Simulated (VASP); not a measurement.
# W12S23F (a cell with a defect) in VASP: settings compared

Aim: see how the results for W12S23F (a cell with a defect) move with the level of theory and the settings. Levels: PBE, PBEsol, r2SCAN. Tasks: electric field gradients.

All numbers are computed with VASP 6.6.1; they aren't measurements. Logs are shortened: lines on timing, memory, paths and dates and some standing lists are left out, and cuts for length are marked.

## (1) The cell of the first run

The cell holds a defect, 36 atoms: a = 6.360 Å, b = 9.540 Å, c = 12.500 Å, α = 90.00°, β = 90.00°, γ = 120.00°.

## (2) Electric field gradients, PBE

The input, INCAR:

```
ALGO = Normal ; EDIFF = 1E-8
ENCUT = 520 ; GGA = PE
ISIF = 2 ; ISMEAR = -1
LASPH = True ; LCHARG = False
LEFG = True ; LREAL = Auto
LUSENCCL = False ; LWAVE = False
NBANDS = 180 ; NELECT = 312.0
NELM = 80 ; PREC = Accurate
SIGMA = 0.01
```

The input, KPOINTS:

```
k-points
0
Gamma
  4 3 2
```

The input, POSCAR:

```
W12S23F
1.0
    6.3600000000      0.0000000000      0.0000000000
   -4.7700000000      8.2618823520      0.0000000000
    0.0000000000      0.0000000000     12.5000000000
W F S
12 1 23
Direct
    0.1666666666      0.2222222222      0.2500000000
    0.1666666666      0.5555555556      0.2500000000
    0.1666666666      0.8888888889      0.2500000000
    0.6666666666      0.2222222222      0.2500000000
    0.6666666666      0.5555555556      0.2500000000
    0.6666666666      0.8888888889      0.2500000000
    0.3333333334      0.1111111111      0.7500000000
    0.3333333334      0.4444444444      0.7500000000
    0.3333333334      0.7777777778      0.7500000000
    0.8333333334      0.1111111111      0.7500000000
    0.8333333334      0.4444444444      0.7500000000
    0.8333333334      0.7777777778      0.7500000000
    0.1666666666      0.2222222222      0.6250000000
    0.1666666666      0.5555555556      0.6250000000
    0.1666666666      0.8888888889      0.6250000000
    0.6666666666      0.2222222222      0.6250000000
    0.6666666666      0.5555555556      0.6250000000
    0.6666666666      0.8888888889      0.6250000000
    0.3333333334      0.1111111111      0.1250000000
    0.3333333334      0.4444444444      0.1250000000
    0.3333333334      0.7777777778      0.1250000000
    0.8333333334      0.1111111111      0.1250000000
    0.8333333334      0.4444444444      0.1250000000
    0.8333333334      0.7777777778      0.1250000000
    0.1666666666      0.2222222222      0.8750000000
    0.1666666666      0.5555555556      0.8750000000
    0.1666666666      0.8888888889      0.8750000000
    0.6666666666      0.2222222222      0.8750000000
    0.6666666666      0.5555555556      0.8750000000
    0.6666666666      0.8888888889      0.8750000000
    0.3333333334      0.1111111111      0.3750000000
    0.3333333334      0.4444444444      0.3750000000
    0.3333333334      0.7777777778      0.3750000000
    0.8333333334      0.1111111111      0.3750000000
    0.8333333334      0.4444444444      0.3750000000
    0.8333333334      0.7777777778      0.3750000000
```

Potentials or basis: VASP PAW PBE potentials, release 64 (W_sv, F, S).

On the command line:

```bash
cat potpaw_PBE.64/W_sv/POTCAR potpaw_PBE.64/F/POTCAR potpaw_PBE.64/S/POTCAR > POTCAR
mpirun -np 1 vasp_std > vasp.out
```

OUTCAR:

```text
EDIFF = 1E-8
   ENCUT = 520
   GGA = PE
   ISIF = 2
   ISMEAR = -1
   LASPH = True
   LREAL = Auto
   NELECT = 312.0
   NELM = 80
   PREC = Accurate

 ion  position               nearest neighbor table
   1  0.167  0.222  0.250-  22 2.41  34 2.41  32 2.41  20 2.41  19 2.41  31 2.41   3 3.18   6 3.18
                             4 3.18   4 3.18   5 3.18   2 3.18
   2  0.167  0.556  0.250-  23 2.41  35 2.41  33 2.41  21 2.41  20 2.41  32 2.41   3 3.18   6 3.18
                             5 3.18   5 3.18   4 3.18   1 3.18
   3  0.167  0.889  0.250-  24 2.41  36 2.41  31 2.41  19 2.41  33 2.41  21 2.41   2 3.18   1 3.18
                             5 3.18   4 3.18   6 3.18   6 3.18
   4  0.667  0.222  0.250-  19 2.41  31 2.41  23 2.41  35 2.41  34 2.41  22 2.41   6 3.18   3 3.18
                             1 3.18   1 3.18   2 3.18   5 3.18
   5  0.667  0.556  0.250-  20 2.41  32 2.41  24 2.41  36 2.41  35 2.41  23 2.41   6 3.18   3 3.18
                             2 3.18   2 3.18   1 3.18   4 3.18
   6  0.667  0.889  0.250-  21 2.41  33 2.41  22 2.41  34 2.41  24 2.41  36 2.41   5 3.18   4 3.18
                             2 3.18   1 3.18   3 3.18   3 3.18
   7  0.333  0.111  0.750-  16 2.41  28 2.41  27 2.41  15 2.41  13 2.41  25 2.41   8 3.18   9 3.18
                            11 3.18  12 3.18  10 3.18  10 3.18
   8  0.333  0.444  0.750-  17 2.41  29 2.41  25 2.41  13 2.41  26 2.41  14 2.41   7 3.18  10 3.18
                            11 3.18  11 3.18  12 3.18   9 3.18
   9  0.333  0.778  0.750-  18 2.41  30 2.41  26 2.41  14 2.41  27 2.41  15 2.41   7 3.18  10 3.18
[... 29 lines left out ...]
  35  0.833  0.444  0.375-   2 2.41   4 2.41   5 2.41
  36  0.833  0.778  0.375-   3 2.41   5 2.41   6 2.41

  LATTYP: Found a simple monoclinic cell.
 ALAT       =     6.3600000000
 B/A-ratio  =     1.9654088050
 C/A-ratio  =     1.3228756555
 COS(beta)  =    -0.1889822365

  Lattice vectors:

 A1 = (   6.3600000000,   0.0000000000,   0.0000000000)
 A2 = (   0.0000000000,   0.0000000000,  12.5000000000)
 A3 = (  -1.5900000000,  -8.2618823520,   0.0000000000)

Analysis of symmetry for initial positions (statically):
=====================================================================
 Subroutine PRICEL returns:
 Original cell was already a primitive cell.

 Routine SETGRP: Setting up the symmetry group for a
 simple monoclinic supercell.

 Subroutine GETGRP returns: Found  1 space group operations
 (whereof  1 operations were pure point group operations)
 out of a pool of  4 trial point group operations.

The static configuration has the point symmetry C_1 .

Analysis of symmetry for dynamics (positions and initial velocities):
=====================================================================
 Subroutine PRICEL returns:
 Original cell was already a primitive cell.

 Routine SETGRP: Setting up the symmetry group for a
 simple monoclinic supercell.

 Subroutine GETGRP returns: Found  1 space group operations
 (whereof  1 operations were pure point group operations)
 out of a pool of  4 trial point group operations.

The dynamic configuration has the point symmetry C_1 .

 Subroutine INISYM returns: Found  1 space group operations
 (whereof  1 operations are pure point group operations),
 and found     1 'primitive' translations

----------------------------------------------------------------------------------------

                                     Primitive cell

  volume of cell :     656.8196

  direct lattice vectors                    reciprocal lattice vectors
     6.360000000  0.000000000  0.000000000     0.157232704  0.090778344 -0.000000000
    -4.770000000  8.261882352  0.000000000     0.000000000  0.121037792  0.000000000
     0.000000000  0.000000000 12.500000000     0.000000000 -0.000000000  0.080000000

  length of vectors
     6.360000000  9.540000000 12.500000000     0.181556688  0.121037792  0.080000000

  position of ions in fractional coordinates (direct lattice)
     0.166666667  0.222222222  0.250000000
     0.166666667  0.555555556  0.250000000
     0.166666667  0.888888889  0.250000000
     0.666666667  0.222222222  0.250000000
     0.666666667  0.555555556  0.250000000
     0.666666667  0.888888889  0.250000000
[... 28 lines left out ...]
     0.833333333  0.444444444  0.375000000
[... 111 lines left out ...]
   PSTRESS=    0.0 pullay stress
   NELECT =     312.0000    total number of electrons
   NUPDOWN=      -1.0000    fix difference up-down
   EMIN   =  10.00;   EMAX   =-10.00  energy-range for DOS
   EFERMI =   0.00;   METHOD = LEGACY
   ISMEAR =    -1;   SIGMA  =   0.01  broadening in eV -4-tet -1-fermi 0-gaus
   EFERMI_NEDOS =   21; number of points for ismear=-14 and -15
   IALGO  =     38    algorithm
   IMIX   =      4    mixing-type and parameters
     AMIX     =   0.40;   BMIX     =  1.00
     AMIX_MAG =   1.60;   BMIX_MAG =  1.00
  volume/ion in A,a.u.               =      18.24       123.12
  Fermi-wavevector in a.u.,A,eV,Ry     =   1.277353  2.413847 22.199688  1.631631
  Thomas-Fermi vector in A             =   2.409958
   LORBIT       =      0    0 simple, 1 ext, 2 COOP (PROOUT), +10 PAW based schemes
   GGA     = PE    functional components
   LHFCALC =     F    Hartree Fock is set to
   AEXX    =    0.0000 exact exchange contribution
   IVDW    =     0    specifies the selected vdW correction
   LEPSILON=     F    determine dielectric tensor
   LRPA    =     F    only Hartree local field effects (RPA)
 non-spin polarized calculation
  energy-cutoff  :      520.00
  volume of cell :      656.82
 maximum number of plane-waves:     17710
   NGX = 23   NGY = 35   NGZ = 47

 number of electron     312.0000035 magnetization

 Free energy of the ion-electron system (eV)
  ---------------------------------------------------
  ext. energy  EPLUGINS =         0.00000000
  ---------------------------------------------------
  free energy    TOTEN  =      -288.53081296 eV

  energy without entropy =     -288.52902931  energy(sigma->0) =     -288.52992114

 E-fermi :   6.9492     XC(G=0): -10.6823

 val. band max:        6.8538322333   @ k =   0.0000   0.0000   0.5000
 cond. band min:       6.9550908752   @ k =   0.5000   0.3333   0.0000
 fundamental gap:      0.1012586419
 Fermi energy:         6.9491920444

 k-point     1 :       0.0000    0.0000    0.0000
  band No.  band energies     occupation
      1     -68.4186      2.00000
      2     -68.4093      2.00000
      3     -68.4081      2.00000
      4     -68.1296      2.00000
      5     -68.1244      2.00000
      6     -68.1131      2.00000
[... 2383 lines left out ...]
    167       8.7166      0.00000
    168       8.7945      0.00000
 [bands above 168 left out]

------------------------ aborting loop because EDIFF is reached ----------------------------------------

  FORCE on cell =-STRESS in cart. coord.  units (eV):
  Direction    XX          YY          ZZ          XY          YZ          ZX
  --------------------------------------------------------------------------------------
  -------------------------------------------------------------------------------------
  Total      -10.2950312    -10.2653641     -4.5326643     -0.0069379      0.0032372      0.0369110
  in kB      -25.1126252    -25.0402584    -11.0565085     -0.0169235      0.0078966      0.0900368
  external PRESSURE =     -20.4031307 kB  Pullay stress =       0.0000000 kB

 VOLUME and BASIS-vectors are now :
 -----------------------------------------------------------------------------
  energy-cutoff  :      520.00
  volume of cell :      656.82
      direct lattice vectors                 reciprocal lattice vectors
     6.360000000  0.000000000  0.000000000     0.157232704  0.090778344 -0.000000000
    -4.770000000  8.261882352  0.000000000     0.000000000  0.121037792  0.000000000
     0.000000000  0.000000000 12.500000000     0.000000000 -0.000000000  0.080000000

 POSITION                                       TOTAL-FORCE (eV/Angst)
 -----------------------------------------------------------------------------------
     -0.00000      1.83597      3.12500         0.000458      0.002991      0.015144
     -1.59000      4.58993      3.12500         0.010368     -0.002935     -0.002889
     -3.18000      7.34390      3.12500         0.002978      0.010026     -0.000152
      3.18000      1.83597      3.12500        -0.000454     -0.016324     -0.004747
      1.59000      4.58993      3.12500        -0.009898     -0.000644     -0.003680
     -0.00000      7.34390      3.12500        -0.002457      0.011101      0.001748
[... 28 lines left out ...]
      3.18000      3.67195      4.68750         0.001244     -0.004486      0.113449
      1.59000      6.42591      4.68750         0.000185      0.003255      0.106934
 -----------------------------------------------------------------------------------
    total drift:                               -0.000008      0.000005     -0.000222

  FREE ENERGIE OF THE ION-ELECTRON SYSTEM (eV)
  ---------------------------------------------------
  free  energy   TOTEN  =      -288.5308129635 eV

  energy  without entropy=     -288.5290293112  energy(sigma->0) =     -288.52992114

 Electric field gradients (V/A^2)
---------------------------------------------------------------------
 ion       V_xx      V_yy      V_zz      V_xy      V_xz      V_yz
---------------------------------------------------------------------
   1      77.061    77.023  -154.084     0.019    -0.011     0.098
   2      76.710    76.586  -153.296     0.400    -0.806     1.351
   3      77.101    76.289  -153.390     0.034     0.458    -1.633
   4      76.554    77.035  -153.589    -0.002     0.018     0.664
   5      76.575    76.524  -153.098    -0.373     0.806     0.950
   6      76.862    76.275  -153.137    -0.005    -0.475    -1.448
[... 28 lines left out ...]
  35      21.696    21.545   -43.242    -0.007    -0.012    -0.096
  36      21.640    21.770   -43.410    -0.018     0.014    -0.134
---------------------------------------------------------------------

 Electric field gradients after diagonalization (V/A^2)
 (convention: |V_zz| > |V_xx| > |V_yy|)
----------------------------------------------------------------------
 ion       V_xx      V_yy      V_zz     asymmetry (V_yy - V_xx)/ V_zz
----------------------------------------------------------------------
   1      77.068    77.016  -154.084       0.000
   2      77.053    76.254  -153.307       0.005
   3      77.103    76.300  -153.402       0.005
   4      77.037    76.554  -153.591       0.003
   5      76.923    76.182  -153.105       0.005
   6      76.863    76.284  -153.147       0.004
[... 28 lines left out ...]
  35      21.697    21.545   -43.242       0.004
  36      21.773    21.638   -43.411       0.003
----------------------------------------------------------------------

           NMR quadrupolar parameters

 Cq : quadrupolar parameter    Cq=e*Q*V_zz/h
 eta: asymmetry parameters     (V_yy - V_xx)/ V_zz
 Q  : nuclear electric quadrupole moment in mb (millibarn)
----------------------------------------------------------------------
 ion       Cq(MHz)       eta       Q (mb)
----------------------------------------------------------------------
   1      -0.373       0.000       1.000
   2      -0.371       0.005       1.000
   3      -0.371       0.005       1.000
   4      -0.371       0.003       1.000
   5      -0.370       0.005       1.000
   6      -0.370       0.004       1.000
[... 28 lines left out ...]
  35      -0.105       0.004       1.000
  36      -0.105       0.003       1.000
----------------------------------------------------------------------
```

It took 12 min on 1 × NVIDIA H100 80GB with 1 thread of AMD EPYC 7R13 (Zen 3), shared host; peak memory 2.2 GiB.

What came out:

```yaml
Free_energy: -288.5308 eV
Largest_force: 1.991 eV/Å
Largest_electric_field_gradient_by_atom: W -154.1, -153.3, -153.4, -153.6, -153.1, +275.5, +270.9, -157.0, +276.8, -173.0, -165.0 (each value once); F +16.4; S -42.7, -42.6, -38.7, -43.5, -43.0, -43.7, -44.1, -42.8, -28.0, -54.2, -54.3, -60.2, -53.9, -53.8, -45.4, -45.5, -43.4, -45.3, -43.2 (each value once) V/Å²
```

Forces in eV/Å, atoms in the order of the input:
```
W    0.000  0.003  0.015
W    0.010 -0.003 -0.003
W    0.003  0.010  0.000
W    0.000 -0.016 -0.005
W   -0.010 -0.001 -0.004
W   -0.002  0.011  0.002
W   -0.303  0.068 -0.367
W   -0.009 -0.259 -0.333
W   -0.035 -0.023 -0.293
W    0.304  0.085 -0.390
W    0.010 -0.266 -0.171
W    0.028  0.318 -0.215
F   -0.008  0.027  1.990
S    0.131 -0.150 -0.114
S   -0.078  0.190 -0.089
S    0.001 -0.065 -0.103
S   -0.132 -0.151 -0.162
S    0.077  0.188 -0.117
S   -0.004  0.000 -0.103
S    0.000 -0.006 -0.104
S    0.001  0.002 -0.095
S    0.004  0.000 -0.103
S    0.000  0.000 -0.097
S   -0.001  0.001 -0.097
S    0.002 -0.018 -0.579
S    0.298 -0.007  0.186
S    0.141  0.290  0.198
S    0.000 -0.462  0.110
S   -0.299 -0.036  0.170
S   -0.128  0.269  0.211
S   -0.018  0.011  0.113
S   -0.002 -0.023  0.110
S   -0.001  0.001  0.106
S    0.018  0.011  0.112
S    0.001 -0.004  0.113
S    0.000  0.003  0.107
```

Electric field gradients, principal values (V/Å²):
```tsv
atom	least	middle	greatest (by size)
1 W	77.016	77.068	-154.084
2 W	76.254	77.053	-153.307
3 W	76.300	77.103	-153.402
4 W	76.554	77.037	-153.591
5 W	76.182	76.923	-153.105
6 W	76.284	76.863	-153.147
7 W	-37.900	-237.608	275.508
8 W	-29.346	-241.511	270.857
9 W	67.256	89.759	-157.015
10 W	-38.068	-238.737	276.805
11 W	84.477	88.547	-173.024
12 W	78.255	86.769	-165.024
13 F	-8.097	-8.300	16.397
14 S	15.712	26.959	-42.670
15 S	14.706	27.929	-42.635
16 S	9.058	29.650	-38.708
17 S	15.999	27.522	-43.521
18 S	15.899	27.129	-43.028
19 S	21.812	21.864	-43.676
20 S	21.710	22.005	-43.715
21 S	21.948	22.112	-44.059
22 S	21.803	21.860	-43.664
23 S	21.263	21.556	-42.819
24 S	21.640	21.843	-43.483
25 S	13.658	14.334	-27.992
26 S	14.532	39.682	-54.214
27 S	14.220	40.098	-54.318
28 S	19.307	40.939	-60.246
29 S	14.106	39.790	-53.895
30 S	13.562	40.283	-53.845
31 S	22.384	23.004	-45.388
32 S	22.444	23.097	-45.541
33 S	21.643	21.718	-43.361
34 S	22.329	22.970	-45.299
35 S	21.545	21.697	-43.242
36 S	21.638	21.773	-43.411
```

Caveat: the cell carries a net charge on a neutralising background, which shifts energy and pressure; the cell is charged against a uniform background, so pressure and absolute levels hang on convention; without QUAD_EFG the Cq values of the log hold for a quadrupole moment of 1 mb, not for the nuclei; spin-orbit coupling is left out, which moves the levels of the heavy elements.

[end of part 1 of 3]
